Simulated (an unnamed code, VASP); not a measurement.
# One calculation of Nb, two programs

The input INCAR:

```
SYSTEM = Nb
PREC = Accurate
ENCUT = 520
EDIFF = 1E-7
ISMEAR = 0
SIGMA = 0.15
LREAL = .False.
LASPH = .True.
NELM = 100
ALGO = Fast
ISIF = 2
LWAVE = .False.
LCHARG = .False.
GGA = PS
NBANDS = 12
```

The input KPOINTS:

```
Automatic mesh
0
Gamma
  20 20 20
  0 0 0
```

File POSCAR:

```
Nb
1.0
    0.0000000000      1.9458000000      2.2842000000
    1.9458000000      0.0000000000      2.2842000000
    1.9458000000      1.9458000000      0.0000000000
Nb
1
Direct
    0.0000000000      0.0000000000      0.0000000000
```

Input for the unnamed code:

```yaml
crystal:
  lattice:
    - [0.0, 1.9458, 2.2842]
    - [1.9458, 0.0, 2.2842]
    - [1.9458, 1.9458, 0.0]
  atoms:
    - { symbol: Nb, position: [0.0, 0.0, 0.0] }
basis:
  ecutwfc: 420
kpoints:
  mp_grid: { grid: [20, 20, 20] }
hamiltonian:
  xc: pbesol
scf:
  occupations: { method: gaussian, width: 0.15 }
output:
  forces: true
  stress: true
  eigenvalues: true
```

Change from the starting cell: strain -0.080 along x and y, +0.080 along z, atoms carried along.

Alike in both runs: task single point; functional PBEsol; k mesh 20 × 20 × 20; occupations gaussian, width 0.15 eV; no spin polarisation.

|  | VASP | unnamed code |
| --- | --- | --- |
| version | VASP 6.6.1 | unnamed code |
| potentials or method | VASP PAW PBE potentials, release 64 (Nb_sv) | scalar-relativistic, plane waves, PAW |
| plane-wave cutoff (eV) | 520 | 420 |
| valence electrons in the cell | 13 | 13 |

The unnamed code gave:

| Quantity | Value |
| --- | --- |
| gap on the k mesh at the Fermi level (eV) | none |
| pressure (GPa) | 6.3 |
| traceless stress, the component that is largest in VASP (GPa) | 9.54 |

Question: Which values does VASP return?

Answer: gap on the k mesh at the Fermi level (eV): none; pressure (GPa): 6.0; traceless stress, the component that is largest in VASP (GPa): 9.47.

VASP's potentials were made for PBE, not for PBEsol. A gap of «none» marks a metal or a gap that the smearing closes.

Run times:

- unnamed code: 3.5 s of wall time on 1 thread (processor not recorded), started by `dft run input.yaml --threads 1 --pin off --max-ram 1228MiB --backend cpu --events-out ev --progress --plain --runs-dir out`.

Each time is that of a single run on a shared host, so it is rough. A run may also have computed things that aren't shown. The unnamed code was a development build. These times show the scale of the cost.
